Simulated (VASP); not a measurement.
A run of VASP 6.6.1 is set up as follows.

INCAR

```
ALGO = Normal
EDIFF = 1E-6
ENCUT = 500
GGA = CA
GGA_COMPAT = F
ISIF = 2
ISMEAR = -1
LASPH = T
LCHARG = T
LELF = T
LREAL = F
LVHAR = T
LWAVE = F
NBANDS = 33
NELM = 120
PREC = Accurate
SIGMA = 0.05
```

The input KPOINTS:

```
k-points
0
Gamma
  5 5 5
```

File POSCAR:

```
Ti3Sn
1.0
    5.0633506800      0.0000000000      0.0000000000
    0.0000000000      5.0633506800      0.0000000000
    0.0000000000      0.0000000000      5.0633506800
Sn Ti
1 3
Direct
    0.0000000000      0.0000000000      0.0000000000
    0.5000000000      0.0000000000      0.0000000000
    0.0000000000      0.0000000000      0.5000000000
    0.0000000000      0.5000000000      0.0000000000
```

Potentials or basis: VASP PAW LDA potentials, release 64 (Sn_d, Ti_sv).

Launch:

```bash
$ cat potpaw_LDA.64/Sn_d/POTCAR potpaw_LDA.64/Ti_sv/POTCAR > POTCAR
$ mpirun -np 1 vasp_std > vasp.out
```

(1) Predict the pressure.

(2) Estimate the band gap on the k mesh.

Answers

(1) 0.1 GPa.

(2) zero (bands 25 and 26 overlap by 0.62 eV).

Caveat: spin-orbit coupling is left out, which moves the levels of the heavy elements.

Run time: the LDA single point behind this (4 atoms in its input) took 60 s (wall time) on one MPI rank of Intel Xeon 8481C. The host was shared with other jobs.
